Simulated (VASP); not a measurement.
# Zn2B3 (Pm-3m) in VASP: relaxation of cell and atoms with PBE

Aim: the relaxation of cell and atoms of Zn2B3 with PBE.

Everything below comes from runs of VASP 6.6.1. Logs are shortened: lines on timing, memory, paths and dates and some standing lists are left out, and cuts for length are marked.

## 1. The cell of the first run

It takes space group Pm-3m (No. 221, cubic). The conventional cell has a = 3.694 Å, b = 3.694 Å, c = 3.694 Å, α = 90.00°, β = 90.00°, γ = 90.00°. Zn (site symmetry m-3m) has 12 B at 2.61 Å and 8 Zn at 3.20 Å within 3.4 Å. Zn (site symmetry m-3m) has 6 B at 1.85 Å within 2.5 Å. B (site symmetry 4/mmm) has 2 Zn at 1.85 Å within 2.5 Å.

The cell was generated, and may not be a known phase.

## 2. Relaxation of cell and atoms, PBE

Contents of INCAR:

```
ALGO = Normal
EDIFF = 1E-7
EDIFFG = -0.08
ENCUT = 500
GGA = PE
GGA_COMPAT = F
IBRION = 2
ISIF = 3
ISMEAR = 0
LASPH = T
LCHARG = F
LREAL = F
LWAVE = F
NELM = 120
NELMIN = 4
NSW = 36
PREC = Accurate
SIGMA = 0.2
```

Contents of KPOINTS:

```
k-points
0
Gamma
  4 4 4
```

Contents of POSCAR:

```
Zn2B3
1.0
    3.6941354500      0.0000000000      0.0000000000
    0.0000000000      3.6941354500      0.0000000000
    0.0000000000      0.0000000000      3.6941354500
Zn B
2 3
Direct
    0.5000000000      0.5000000000      0.5000000000
    0.0000000000      0.0000000000      0.0000000000
    0.5000000000      0.0000000000      0.0000000000
    0.0000000000      0.5000000000      0.0000000000
    0.0000000000      0.0000000000      0.5000000000
```

Potentials or basis: VASP PAW PBE potentials, release 64 (Zn, B).

On the command line:

```console
cat potpaw_PBE.64/Zn/POTCAR potpaw_PBE.64/B/POTCAR > POTCAR
mpirun -np 1 vasp_std > vasp.out
```

OUTCAR:

```text
EDIFF = 1E-7
   EDIFFG = -0.08
   ENCUT = 500
   GGA = PE
   IBRION = 2
   ISIF = 3
   ISMEAR = 0
   LASPH = T
   LREAL = F
   NELM = 120
   NELMIN = 4
   NSW = 36
   PREC = Accurate

 ion  position               nearest neighbor table
   1  0.500  0.500  0.500-
   2  0.000  0.000  0.000-   3 1.85   4 1.85   5 1.85   5 1.85   4 1.85   3 1.85
   3  0.500  0.000  0.000-   2 1.85   2 1.85
   4  0.000  0.500  0.000-   2 1.85   2 1.85
   5  0.000  0.000  0.500-   2 1.85   2 1.85

  LATTYP: Found a simple cubic cell.
 ALAT       =     3.6941354500

  Lattice vectors:

 A1 = (   3.6941354500,   0.0000000000,   0.0000000000)
 A2 = (   0.0000000000,   3.6941354500,   0.0000000000)
 A3 = (   0.0000000000,   0.0000000000,   3.6941354500)

Analysis of symmetry for initial positions (statically):
=====================================================================
 Subroutine PRICEL returns:
 Original cell was already a primitive cell.

 Routine SETGRP: Setting up the symmetry group for a
 simple cubic supercell.

 Subroutine GETGRP returns: Found 48 space group operations
 (whereof 48 operations were pure point group operations)
 out of a pool of 48 trial point group operations.

The static configuration has the point symmetry O_h .

Analysis of symmetry for dynamics (positions and initial velocities):
=====================================================================
 Subroutine PRICEL returns:
 Original cell was already a primitive cell.

 Routine SETGRP: Setting up the symmetry group for a
 simple cubic supercell.

 Subroutine GETGRP returns: Found 48 space group operations
 (whereof 48 operations were pure point group operations)
 out of a pool of 48 trial point group operations.

The dynamic configuration has the point symmetry O_h .

 Subroutine INISYM returns: Found 48 space group operations
 (whereof 48 operations are pure point group operations),
 and found     1 'primitive' translations

----------------------------------------------------------------------------------------

                                     Primitive cell

  volume of cell :      50.4125

  direct lattice vectors                    reciprocal lattice vectors
     3.694135450  0.000000000  0.000000000     0.270699332  0.000000000  0.000000000
     0.000000000  3.694135450  0.000000000     0.000000000  0.270699332  0.000000000
     0.000000000  0.000000000  3.694135450     0.000000000  0.000000000  0.270699332

  length of vectors
     3.694135450  3.694135450  3.694135450     0.270699332  0.270699332  0.270699332

  position of ions in fractional coordinates (direct lattice)
     0.500000000  0.500000000  0.500000000
     0.000000000  0.000000000  0.000000000
     0.500000000  0.000000000  0.000000000
     0.000000000  0.500000000  0.000000000
[... 55 lines left out ...]
   NGXF,Y,Z  is equivalent  to a cutoff of  25.20, 25.20, 25.20 a.u.
 SYSTEM =  unknown system
   PREC   = accura    normal or accurate (medium, high low for compatibility)
   ISTART =      0    job   : 0-new  1-cont  2-samecut
   ICHARG =      2    charge: 1-file 2-atom 10-const
   ISPIN  =      1    spin polarized calculation?
   LNONCOLLINEAR =      F non collinear calculations
   LSORBIT =      F    spin-orbit coupling
   LASPH  =      T    aspherical Exc in radial PAW
   ENCUT  =  500.0 eV  36.75 Ry    6.06 a.u.   6.74  6.74  6.74*2*pi/ulx,y,z
   NELM   =    120;   NELMIN=  4; NELMDL= -5     # of ELM steps
   EDIFF  = 0.1E-06   stopping-criterion for ELM
   LREAL  =      F    real-space projection
   EDIFFG = -.8E-01   stopping-criterion for IOM
   NSW    =     36    number of steps for IOM
   IBRION =      2    ionic relax: 0-MD 1-quasi-New 2-CG
   NFREE  =      1    steps in history (QN), initial steepest desc. (CG)
   ISIF   =      3    stress and relaxation
   ISYM   =      2    0-nonsym 1-usesym 2-fastsym
   POTIM  = 0.5000    time-step for ionic-motion
   TEBEG  =    0.0;   TEEND  =   0.0 temperature during run
   PSTRESS=    0.0 pullay stress
   NELECT =      33.0000    total number of electrons
   NUPDOWN=      -1.0000    fix difference up-down
   EMIN   =  10.00;   EMAX   =-10.00  energy-range for DOS
   EFERMI =   0.00;   METHOD = LEGACY
   ISMEAR =     0;   SIGMA  =   0.20  broadening in eV -4-tet -1-fermi 0-gaus
   EFERMI_NEDOS =   21; number of points for ismear=-14 and -15
   IALGO  =     38    algorithm
   IMIX   =      4    mixing-type and parameters
     AMIX     =   0.40;   BMIX     =  1.00
     AMIX_MAG =   1.60;   BMIX_MAG =  1.00
  volume/ion in A,a.u.               =      10.08        68.04
  Fermi-wavevector in a.u.,A,eV,Ry     =   1.421456  2.686162 27.491065  2.020536
  Thomas-Fermi vector in A             =   2.542263
   LORBIT       =      0    0 simple, 1 ext, 2 COOP (PROOUT), +10 PAW based schemes
   GGA     = PE    functional components
   LHFCALC =     F    Hartree Fock is set to
   AEXX    =    0.0000 exact exchange contribution
   IVDW    =     0    specifies the selected vdW correction
   LEPSILON=     F    determine dielectric tensor
   LRPA    =     F    only Hartree local field effects (RPA)
 conjugate gradient relaxation of ions
 non-spin polarized calculation
 Gauss-broadening in eV      SIGMA  =   0.20
  energy-cutoff  :      500.00
  volume of cell :       50.41
 maximum number of plane-waves:      1328
 NGX is ok and might be reduce to    28

--------------------------------------- Ionic step        1  -------------------------------------------

 number of electron      33.0000042 magnetization

 Free energy of the ion-electron system (eV)
  ---------------------------------------------------
  ext. energy  EPLUGINS =         0.00000000
  ---------------------------------------------------
  free energy    TOTEN  =       -11.50090843 eV

  energy without entropy =      -11.47679682  energy(sigma->0) =      -11.48885263

 E-fermi :   5.3909     XC(G=0): -11.9112

 val. band max:        5.2667840873   @ k =   0.5000   0.0000   0.0000
 cond. band min:       5.5683720096   @ k =   0.5000   0.2500   0.0000
 fundamental gap:      0.3015879223
 Fermi energy:         5.3909069765

 k-point     1 :       0.0000    0.0000    0.0000
  band No.  band energies     occupation
      1      -8.6412      2.00000
      2      -5.6857      2.00000
      3      -5.6857      2.00000
      4      -4.4941      2.00000
      5      -4.4941      2.00000
      6      -4.4941      2.00000
[... 296 lines left out ...]
--------------------------------------- Ionic step        3  -------------------------------------------

 number of electron      33.0000065 magnetization

 Free energy of the ion-electron system (eV)
  ---------------------------------------------------
  ext. energy  EPLUGINS =         0.00000000
  ---------------------------------------------------
  free energy    TOTEN  =       -13.17662844 eV

  energy without entropy =      -13.15772901  energy(sigma->0) =      -13.16717872

 E-fermi :   3.0678     XC(G=0): -10.6323

 val. band max:        2.8566687634   @ k =   0.5000   0.5000   0.0000
 cond. band min:       3.1018822501   @ k =   0.5000   0.0000   0.0000
 fundamental gap:      0.2452134867
 Fermi energy:         3.0677561596

 k-point     1 :       0.0000    0.0000    0.0000
  band No.  band energies     occupation
      1      -8.6065      2.00000
      2      -6.2991      2.00000
      3      -6.2991      2.00000
      4      -5.3833      2.00000
      5      -5.3833      2.00000
      6      -5.3833      2.00000
[... 251 lines left out ...]
  FREE ENERGIE OF THE ION-ELECTRON SYSTEM (eV)
  ---------------------------------------------------
  free  energy   TOTEN  =       -13.1766284357 eV

  energy  without entropy=      -13.1577290058  energy(sigma->0) =      -13.16717872

 reached required accuracy - stopping structural energy minimisation
```

OSZICAR:

```text
N       E                     dE             d eps       ncg     rms          rms(c)
DAV:   1     0.175985534402E+03    0.17599E+03   -0.15973E+04   400   0.216E+03
DAV:   2    -0.104819893678E+01   -0.17703E+03   -0.17166E+03   416   0.366E+02
DAV:   3    -0.130224847505E+02   -0.11974E+02   -0.11429E+02   428   0.102E+02
[... 36 lines left out ...]
DAV:   8    -0.131766362643E+02   -0.16657E-04   -0.12686E-04   512   0.115E-01    0.203E-02
DAV:   9    -0.131766283168E+02    0.79475E-05   -0.38954E-05   472   0.138E-01    0.265E-03
DAV:  10    -0.131766282476E+02    0.69239E-07   -0.22179E-06   436   0.164E-02    0.130E-03
DAV:  11    -0.131766285020E+02   -0.25443E-06   -0.59614E-08   216   0.378E-03    0.382E-04
DAV:  12    -0.131766284357E+02    0.66305E-07   -0.16385E-08   212   0.193E-03
   3 F= -.13176628E+02 E0= -.13167179E+02  d E =-.167572E+01
```

CONTCAR:

```text
Zn2B3
   1.00000000000000
     4.0511125021616872   -0.0000000000000000    0.0000000000000000
    -0.0000000000000000    4.0511125021616872   -0.0000000000000000
    -0.0000000000000000   -0.0000000000000000    4.0511125021616872
  Zn              B
     2     3
Direct
     0.5000000000000000    0.5000000000000000    0.5000000000000000
     0.0000000000000000    0.0000000000000000    0.0000000000000000
     0.5000000000000000    0.0000000000000000    0.0000000000000000
     0.0000000000000000    0.5000000000000000    0.0000000000000000
     0.0000000000000000    0.0000000000000000    0.5000000000000000

  0.00000000E+00  0.00000000E+00  0.00000000E+00
  0.00000000E+00  0.00000000E+00  0.00000000E+00
  0.00000000E+00  0.00000000E+00  0.00000000E+00
  0.00000000E+00  0.00000000E+00  0.00000000E+00
  0.00000000E+00  0.00000000E+00  0.00000000E+00
```

Wall time 30 s (1 thread of Intel Xeon 8481C, shared host); peak memory 0.16 GiB.

What came out:

- Free energy: -13.1766 eV
- Relaxed volume: 13.30 Å³/atom
- Relaxed cell: a = 4.051 Å, b = 4.051 Å, c = 4.051 Å, α = 90.00°, β = 90.00°, γ = 90.00°
- Space group after relaxing (to 0.1 Å): Pm-3m (No. 221)
- Energy gained by relaxing: 335.1 meV/atom
- Ionic steps: 3
- Pressure after relaxing: 0.6 GPa
- Band gap on the k mesh: zero (an odd number of electrons rules out a gap without spin polarisation)

The path:
| step | energy change (eV) | largest force (eV/Å) | pressure (GPa) | volume (Å³) |
| --- | --- | --- | --- | --- |
| 1 | 0.0000 | 0.0000 | 41.95 | 50.41 |
| 2 | -1.5855 | 0.0000 | -5.22 | 72.23 |
| 3 | -1.6757 | 0.0000 | 0.65 | 66.48 |

Final structure:
```
CELL_PARAMETERS angstrom
4.05111 0.00000 0.00000
0.00000 4.05111 0.00000
0.00000 0.00000 4.05111
ATOMIC_POSITIONS crystal
Zn 0.50000 0.50000 0.50000
Zn 0.00000 0.00000 0.00000
B 0.50000 0.00000 0.00000
B 0.00000 0.50000 0.00000
B 0.00000 0.00000 0.50000
```

Levels at points of the mesh, in eV from the Fermi level:
```
           k point  band 13  band 14  band 15  band 16  band 17  band 18  band 19  band 20
(0.00, 0.00, 0.00)    -4.02    -4.02    -2.37    -2.37    -1.17     2.13     2.13     2.13
(0.50, 0.00, 0.00)    -2.83    -2.83    -2.07    -0.91     0.03     0.03     0.36     0.81
(0.50, 0.50, 0.00)    -6.73    -4.61    -1.97    -0.21     0.72     0.72     1.04     1.04
(0.50, 0.50, 0.50)    -5.86    -5.86    -3.21    -3.21    -3.21    -1.96     4.67     4.67
```

Caveat: the k points lie up to 0.39 Å⁻¹ apart in the final cell, too coarse for converged energies and pressures of a metal; the volume moved by over 15 % at a fixed basis, so the end points are rough; an odd number of electrons without spin polarisation forces a metal; a magnetic or distorted state may lie lower.

The gap in the log of VASP goes by the Fermi energy; the results here count the filled bands.